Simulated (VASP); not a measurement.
Runs of VASP 6.6.1 on Gd. The structure is that of space group Im-3m (No. 229), or close to it. The cells are those of the table. This isn't the form of Gd at room conditions, which is hcp.

```csv
task,cell,cutoff (eV),gap on the mesh (eV),pressure (GPa),moment (μB)
electric field gradients,"a = 3.504 Å, angles 109.5°, 1 atom",520,none,0.0,7.65
electric field gradients,"a = 3.527 Å, angles 109.5°, 1 atom",520,none,-0.6,7.65
electric field gradients,"a = 3.573 Å, angles 109.5°, 1 atom",520,none,-1.7,(a)
relaxation of cell and atoms,"relaxed from a = 3.322 Å, angles 109.5°, 1 atom",600,none,0.0,7.65
```

Alike in all rows: level PBE; potentials or basis VASP PAW PBE potentials, release 64 (Gd); spin collinear, ferromagnetic start; k mesh 13 × 13 × 13; smearing fermi-dirac 0.05 eV.

Question: Estimate the missing entries.

Answer: (a) 7.66.

Caveats: spin-orbit coupling is left out, which moves the levels of the heavy elements; semilocal functionals describe open f shells poorly, which spoils levels, moments and volumes.

A k mesh can miss the band edges, and the runs leave out spin-orbit coupling on Gd.

A gap of «none» marks levels without a gap at the run's occupations.

Run times: 4 timed runs behind this took 2.7 to 15 min of wall time each, on one MPI rank of Intel Xeon 8259CL or Intel Xeon Platinum 8559C (Emerald Rapids). Of these: PBE cell relaxation, 15 min. Launch command: `mpirun -np 1 vasp_std > vasp.out`. The hosts were shared, so the times are rough.
